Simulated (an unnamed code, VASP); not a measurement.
**One calculation of WSe2, two programs**

```
W Se
1.0
     3.32099    0.00000    0.00000
    -1.66050    2.87606    0.00000
     0.00000    0.00000   15.04294
W Se
2 4
Direct
  0.66667 0.33333 0.75000
  0.33333 0.66667 0.25000
  0.33333 0.66667 0.86155
  0.66667 0.33333 0.36155
  0.33333 0.66667 0.63845
  0.66667 0.33333 0.13845
```

Alike in both runs: functional PBE; k mesh 12 × 12 × 2; occupations gaussian, width 0.02 eV; no spin polarisation.

The unnamed code relaxed the structure, and its values are those at the end. VASP's run is a single point on that final structure, the one shown.

|  | VASP | unnamed code |
| --- | --- | --- |
| version | VASP 6.6.1 | unnamed code |
| potentials or method | VASP PAW PBE potentials, release 64 (W_sv, Se) | scalar-relativistic, plane waves, PAW |
| plane-wave cutoff (eV) | 520 | 420 |
| valence electrons in the cell | 52 | 92 |

|  | VASP | unnamed code | unnamed code less VASP |
| --- | --- | --- | --- |
| gap on the k mesh at the Fermi level (eV) | 1.46 | 1.46 | -0.001 |
| least direct gap on the mesh (eV) | 1.52 | 1.52 | +0.003 |
| pressure (GPa) | 0.3 | 0.0 | -0.25 |
| rms of the force components (eV/Å) | 0.021 | 0.001 | -0.0208 |

VASP's potentials hold 52 valence electrons a cell and the unnamed code's 92, so a difference there can come from the potentials and not from the codes.

Neither program's run includes spin-orbit coupling.

How long it took:

- unnamed code: 105 s of wall time on 1 thread of an Intel Xeon 6975P-C (Granite Rapids), started by `dft run input.yaml --threads 1 --pin off --max-ram 2560MiB --backend cpu --events-out ev --progress --plain --runs-dir out`.

Each time is that of a single run on a host shared with other jobs, which can slow it. The unnamed code's time covers its whole relaxation, of 9 steps. The unnamed code was a development build.
